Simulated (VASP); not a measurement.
# Rb in VASP: single point with PBE

Aim: the single point of Rb with PBE.

Everything below comes from runs of VASP 6.6.1. Logs are shortened: lines on timing, memory, paths and dates and some standing lists are left out, and cuts for length are marked.

## 1. The cell of the first run

The cell holds a sublattice, 1 atom: a = 5.737 Å, b = 5.737 Å, c = 5.737 Å, α = 90.00°, β = 90.00°, γ = 90.00°.

## 2. Single point, PBE

INCAR reads:

```
SYSTEM = Rb
ALGO = Normal
EDIFF = 1E-6
ENCUT = 400
GGA = PE
GGA_COMPAT = .FALSE.
ISIF = 2
ISMEAR = 0
LASPH = .TRUE.
LCHARG = .FALSE.
LREAL = .FALSE.
LWAVE = .FALSE.
NBANDS = 10
NELM = 120
PREC = Accurate
SIGMA = 0.1
```

KPOINTS reads:

```
k-points
0
G
  6 6 6
  0 0 0
```

POSCAR reads:

```
Rb
1.0
    5.7366900000      0.0000000000      0.0000000000
    0.0000000000      5.7366900000      0.0000000000
    0.0000000000      0.0000000000      5.7366900000
Rb
1
Direct
    0.5000000000      0.5000000000      0.5000000000
```

Potentials or basis: VASP PAW PBE potentials, release 64 (Rb_sv).

Command:

```bash
$ cat potpaw_PBE.64/Rb_sv/POTCAR > POTCAR
$ mpirun -np 1 vasp_std > vasp.out
```

OUTCAR:

```text
SYSTEM = Rb
   EDIFF = 1E-6
   ENCUT = 400
   GGA = PE
   ISIF = 2
   ISMEAR = 0
   LASPH = .TRUE.
   LREAL = .FALSE.
   NELM = 120
   PREC = Accurate

 ion  position               nearest neighbor table
   1  0.500  0.500  0.500-

  LATTYP: Found a simple cubic cell.
 ALAT       =     5.7366900000

  Lattice vectors:

 A1 = (   5.7366900000,   0.0000000000,   0.0000000000)
 A2 = (   0.0000000000,   5.7366900000,   0.0000000000)
 A3 = (   0.0000000000,   0.0000000000,   5.7366900000)

Analysis of symmetry for initial positions (statically):
=====================================================================
 Subroutine PRICEL returns:
 Original cell was already a primitive cell.

 Routine SETGRP: Setting up the symmetry group for a
 simple cubic supercell.

 Subroutine GETGRP returns: Found 48 space group operations
 (whereof 48 operations were pure point group operations)
 out of a pool of 48 trial point group operations.

The static configuration has the point symmetry O_h .

Analysis of symmetry for dynamics (positions and initial velocities):
=====================================================================
 Subroutine PRICEL returns:
 Original cell was already a primitive cell.

 Routine SETGRP: Setting up the symmetry group for a
 simple cubic supercell.

 Subroutine GETGRP returns: Found 48 space group operations
 (whereof 48 operations were pure point group operations)
 out of a pool of 48 trial point group operations.

The dynamic configuration has the point symmetry O_h .

 Subroutine INISYM returns: Found 48 space group operations
 (whereof 48 operations are pure point group operations),
 and found     1 'primitive' translations

----------------------------------------------------------------------------------------

                                     Primitive cell

  volume of cell :     188.7922

  direct lattice vectors                    reciprocal lattice vectors
     5.736690000  0.000000000  0.000000000     0.174316548  0.000000000  0.000000000
     0.000000000  5.736690000  0.000000000     0.000000000  0.174316548  0.000000000
     0.000000000  0.000000000  5.736690000     0.000000000  0.000000000  0.174316548

  length of vectors
     5.736690000  5.736690000  5.736690000     0.174316548  0.174316548  0.174316548

  position of ions in fractional coordinates (direct lattice)
     0.500000000  0.500000000  0.500000000

  ion indices of the primitive-cell ions
   primitive index   ion index
                 1           1

----------------------------------------------------------------------------------------

 KPOINTS: k-points

Automatic generation of k-mesh.
 Grid dimensions read from file:
 generate k-points for:    6    6    6

 Generating k-lattice:

  Cartesian coordinates                     Fractional coordinates (reciprocal lattice)
     0.029052758  0.000000000  0.000000000     0.166666667  0.000000000  0.000000000
     0.000000000  0.029052758  0.000000000     0.000000000  0.166666667  0.000000000
     0.000000000  0.000000000  0.029052758     0.000000000  0.000000000  0.166666667

  Length of vectors
     0.029052758  0.029052758  0.029052758

  Shift w.r.t. Gamma in fractional coordinates (k-lattice)
     0.000000000  0.000000000  0.000000000

 Subroutine IBZKPT returns following result:
 ===========================================

 Found     20 irreducible k-points:

 Following reciprocal coordinates:
            Coordinates               Weight
  0.000000  0.000000  0.000000      1.000000
  0.166667  0.000000  0.000000      6.000000
  0.333333  0.000000  0.000000      6.000000
  0.500000  0.000000  0.000000      3.000000
  0.166667  0.166667  0.000000     12.000000
  0.333333  0.166667  0.000000     24.000000
[... 12 lines left out ...]
  0.500000  0.500000  0.333333      6.000000
  0.500000  0.500000  0.500000      1.000000
   k-points           NKPTS =     20   k-points in BZ     NKDIM =     20   number of bands    NBANDS=     10
   number of dos      NEDOS =    301   number of ions     NIONS =      1
   total plane-waves  NPLWV =  64000
   dimension x,y,z NGX =    40 NGY =   40 NGZ =   40
   dimension x,y,z NGXF=    80 NGYF=   80 NGZF=   80
   ions per type =               1
   NGX,Y,Z   is equivalent  to a cutoff of  11.59, 11.59, 11.59 a.u.
   NGXF,Y,Z  is equivalent  to a cutoff of  23.18, 23.18, 23.18 a.u.
 SYSTEM =  Rb
   PREC   = accura    normal or accurate (medium, high low for compatibility)
   ISTART =      0    job   : 0-new  1-cont  2-samecut
   ICHARG =      2    charge: 1-file 2-atom 10-const
   ISPIN  =      1    spin polarized calculation?
   LNONCOLLINEAR =      F non collinear calculations
   LSORBIT =      F    spin-orbit coupling
   LASPH  =      T    aspherical Exc in radial PAW
   ENCUT  =  400.0 eV  29.40 Ry    5.42 a.u.   9.36  9.36  9.36*2*pi/ulx,y,z
   NELM   =    120;   NELMIN=  2; NELMDL= -5     # of ELM steps
   EDIFF  = 0.1E-05   stopping-criterion for ELM
   LREAL  =      F    real-space projection
   EDIFFG = 0.1E-04   stopping-criterion for IOM
   NSW    =      0    number of steps for IOM
   IBRION =     -1    ionic relax: 0-MD 1-quasi-New 2-CG
   NFREE  =      0    steps in history (QN), initial steepest desc. (CG)
   ISIF   =      2    stress and relaxation
   ISYM   =      2    0-nonsym 1-usesym 2-fastsym
   POTIM  = 0.5000    time-step for ionic-motion
   TEBEG  =    0.0;   TEEND  =   0.0 temperature during run
   PSTRESS=    0.0 pullay stress
   NELECT =       9.0000    total number of electrons
   NUPDOWN=      -1.0000    fix difference up-down
   EMIN   =  10.00;   EMAX   =-10.00  energy-range for DOS
   EFERMI =   0.00;   METHOD = LEGACY
   ISMEAR =     0;   SIGMA  =   0.10  broadening in eV -4-tet -1-fermi 0-gaus
   EFERMI_NEDOS =   21; number of points for ismear=-14 and -15
   IALGO  =     38    algorithm
   IMIX   =      4    mixing-type and parameters
     AMIX     =   0.40;   BMIX     =  1.00
     AMIX_MAG =   1.60;   BMIX_MAG =  1.00
  volume/ion in A,a.u.               =     188.79      1274.03
  Fermi-wavevector in a.u.,A,eV,Ry     =   0.593601  1.121742  4.794171  0.352362
  Thomas-Fermi vector in A             =   1.642862
   LORBIT       =      0    0 simple, 1 ext, 2 COOP (PROOUT), +10 PAW based schemes
   GGA     = PE    functional components
   LHFCALC =     F    Hartree Fock is set to
   AEXX    =    0.0000 exact exchange contribution
   IVDW    =     0    specifies the selected vdW correction
   LEPSILON=     F    determine dielectric tensor
   LRPA    =     F    only Hartree local field effects (RPA)
 non-spin polarized calculation
 Gauss-broadening in eV      SIGMA  =   0.10
  energy-cutoff  :      400.00
  volume of cell :      188.79
 maximum number of plane-waves:      3468
 NGX is ok and might be reduce to    40
   NGX = 19   NGY = 19   NGZ = 19

 number of electron       9.0000000 magnetization

 Free energy of the ion-electron system (eV)
  ---------------------------------------------------
  ext. energy  EPLUGINS =         0.00000000
  ---------------------------------------------------
  free energy    TOTEN  =        -0.65281615 eV

  energy without entropy =       -0.64326998  energy(sigma->0) =       -0.64804307

 E-fermi :  -1.1110     XC(G=0):  -3.9545

 val. band max:       -1.1470432367   @ k =   0.5000   0.1667   0.0000
 cond. band min:      -1.0500789154   @ k =   0.3333   0.3333   0.1667
 fundamental gap:      0.0969643212
 Fermi energy:        -1.1109726396

 k-point     1 :       0.0000    0.0000    0.0000
  band No.  band energies     occupation
      1     -30.5298      2.00000
      2     -14.5906      2.00000
      3     -14.5906      2.00000
      4     -14.5906      2.00000
      5      -2.2744      2.00000
      6       1.0497      0.00000
      7       1.0497      0.00000
      8       2.6012      0.00000
      9       2.6012      0.00000
     10       2.6012      0.00000

 k-point     2 :       0.1667    0.0000    0.0000
  band No.  band energies     occupation
      1     -30.5297      2.00000
      2     -14.5934      2.00000
      3     -14.5904      2.00000
      4     -14.5904      2.00000
      5      -2.1343      2.00000
      6       0.7071      0.00000
      7       1.1251      0.00000
      8       2.3463      0.00000
      9       2.4666      0.00000
     10       2.4666      0.00000

 k-point     3 :       0.3333    0.0000    0.0000
  band No.  band energies     occupation
      1     -30.5297      2.00000
      2     -14.5990      2.00000
      3     -14.5900      2.00000
      4     -14.5900      2.00000
      5      -1.7349      2.00000
      6      -0.1185      0.00000
      7       1.3059      0.00000
      8       2.2699      0.00000
      9       2.2699      0.00000
     10       2.6991      0.00000

 k-point     4 :       0.5000    0.0000    0.0000
  band No.  band energies     occupation
      1     -30.5296      2.00000
      2     -14.6017      2.00000
      3     -14.5898      2.00000
      4     -14.5898      2.00000
      5      -1.3007      1.99270
      6      -0.7348      0.00000
      7       1.4196      0.00000
      8       2.1894      0.00000
      9       2.1894      0.00000
     10       3.3066      0.00000

 k-point     5 :       0.1667    0.1667    0.0000
  band No.  band energies     occupation
      1     -30.5297      2.00000
      2     -14.5932      2.00000
      3     -14.5932      2.00000
      4     -14.5902      2.00000
      5      -1.9941      2.00000
      6       0.7450      0.00000
      7       0.8876      0.00000
      8       1.8836      0.00000
      9       2.4374      0.00000
     10       3.0099      0.00000

 k-point     6 :       0.3333    0.1667    0.0000
  band No.  band energies     occupation
      1     -30.5296      2.00000
      2     -14.5987      2.00000
      3     -14.5928      2.00000
      4     -14.5898      2.00000
      5      -1.5937      2.00000
      6      -0.0077      0.00000
      7       1.0775      0.00000
      8       1.8329      0.00000
      9       2.3217      0.00000
     10       2.7888      0.00000
[... 131 lines left out ...]
 k-point    17 :       0.3333    0.3333    0.3333
  band No.  band energies     occupation
      1     -30.5294      2.00000
      2     -14.5976      2.00000
      3     -14.5975      2.00000
      4     -14.5975      2.00000
      5      -0.6504      0.00000
      6       0.6826      0.00000
      7       0.6826      0.00000
      8       0.8885      0.00000
      9       1.6609      0.00000
     10       1.6609      0.00000

 k-point    18 :       0.5000    0.3333    0.3333
  band No.  band energies     occupation
      1     -30.5294      2.00000
      2     -14.6002      2.00000
      3     -14.5973      2.00000
      4     -14.5972      2.00000
      5      -0.1162      0.00000
      6       0.0553      0.00000
      7       0.9588      0.00000
      8       1.2486      0.00000
      9       1.2679      0.00000
     10       1.5248      0.00000

 k-point    19 :       0.5000    0.5000    0.3333
  band No.  band energies     occupation
      1     -30.5294      2.00000
      2     -14.6000      2.00000
      3     -14.6000      2.00000
      4     -14.5970      2.00000
      5       0.4990      0.00000
      6       0.5211      0.00000
      7       0.5211      0.00000
      8       0.5213      0.00000
      9       1.5827      0.00000
     10       1.5827      0.00000

 k-point    20 :       0.5000    0.5000    0.5000
  band No.  band energies     occupation
      1     -30.5293      2.00000
      2     -14.5997      2.00000
      3     -14.5997      2.00000
      4     -14.5997      2.00000
      5       0.7351      0.00000
      6       0.7351      0.00000
      7       0.7351      0.00000
      8       1.2297      0.00000
      9       1.2297      0.00000
     10       1.2297      0.00000

------------------------ aborting loop because EDIFF is reached ----------------------------------------

  FORCE on cell =-STRESS in cart. coord.  units (eV):
  Direction    XX          YY          ZZ          XY          YZ          ZX
  --------------------------------------------------------------------------------------
  -------------------------------------------------------------------------------------
  Total       -0.4649814     -0.4649814     -0.4649814     -0.0000000      0.0000000     -0.0000000
  in kB       -3.9460447     -3.9460447     -3.9460447     -0.0000000      0.0000000     -0.0000000
  external PRESSURE =      -3.9460447 kB  Pullay stress =       0.0000000 kB

 VOLUME and BASIS-vectors are now :
 -----------------------------------------------------------------------------
  energy-cutoff  :      400.00
  volume of cell :      188.79
      direct lattice vectors                 reciprocal lattice vectors
     5.736690000  0.000000000  0.000000000     0.174316548  0.000000000  0.000000000
     0.000000000  5.736690000  0.000000000     0.000000000  0.174316548  0.000000000
     0.000000000  0.000000000  5.736690000     0.000000000  0.000000000  0.174316548

 POSITION                                       TOTAL-FORCE (eV/Angst)
 -----------------------------------------------------------------------------------
      2.86835      2.86835      2.86835         0.000000      0.000000      0.000000
 -----------------------------------------------------------------------------------
    total drift:                                0.000000      0.000000     -0.000000

  FREE ENERGIE OF THE ION-ELECTRON SYSTEM (eV)
  ---------------------------------------------------
  free  energy   TOTEN  =        -0.6528161530 eV

  energy  without entropy=       -0.6432699849  energy(sigma->0) =       -0.64804307
```

It took 34 s on 1 thread of Intel Xeon 8259CL, shared host; peak memory 0.23 GiB.

What came out:

```
Free energy            : -0.6528 eV
Pressure               : -0.4 GPa
Band gap on the k mesh : zero (an odd number of electrons rules out a gap without spin polarisation)
```
